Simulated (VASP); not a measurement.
Here is a VASP 6.6.1 calculation.

INCAR

```
SYSTEM = TmSb2Cl2
PREC = Accurate ; ENCUT = 500
EDIFF = 1E-6 ; ISMEAR = 0
SIGMA = 0.1 ; LREAL = .FALSE.
LASPH = .TRUE. ; NELM = 200
ALGO = Normal ; ISIF = 2
LWAVE = .FALSE. ; LCHARG = .FALSE.
GGA = PE ; NBANDS = 24
GGA_COMPAT = .FALSE. ; LMAXMIX = 6
```

Contents of KPOINTS:

```
Automatic mesh
0
G
  12 12 4
  0 0 0
```

The input POSCAR:

```
TmSb2Cl2
1.0
    3.9101570392      0.0000000000      0.0000000000
   -1.9550785196      3.3862953287      0.0000000000
    0.0000000000      0.0000000000     12.8935096043
Tm Sb Cl
1 2 2
Direct
    0.0000000000      0.0000000000      0.0000000000
    0.3333333333      0.6666666667      0.5664948131
    0.6666666667      0.3333333333      0.4335051869
    0.3333333333      0.6666666667      0.1175546748
    0.6666666667      0.3333333333      0.8824453252
```

Potentials or basis: VASP PAW PBE potentials, release 64 (Tm_3, Sb, Cl), 4f in core.

Command:

```console
$ cat potpaw_PBE.64/Tm_3/POTCAR potpaw_PBE.64/Sb/POTCAR potpaw_PBE.64/Cl/POTCAR > POTCAR
$ mpirun -np 1 vasp_std > vasp.out
```

(1) Estimate the largest force.

(2) What does it give for the band gap on the k mesh?

(3) Predict the pressure.

Results:

(1) 0.090 eV/Å.

(2) zero (an odd number of electrons rules out a gap without spin polarisation).

(3) 0.1 GPa.

Caveat: spin-orbit coupling is left out, which moves the levels of the heavy elements; this functional lacks dispersion, which binds layers or chains, so the pressure and a relaxed spacing across them are unreliable; the 4f electrons are frozen in the core, so they carry no moment and show no levels; an odd number of electrons without spin polarisation forces a metal; a magnetic or distorted state may lie lower; the run has no spin polarisation.

Time and hardware: the PBE single point behind this (5 atoms in its input) took 3 min of wall time on one MPI rank of Intel Xeon 6975P-C (Granite Rapids). The host was shared, so the time is rough.
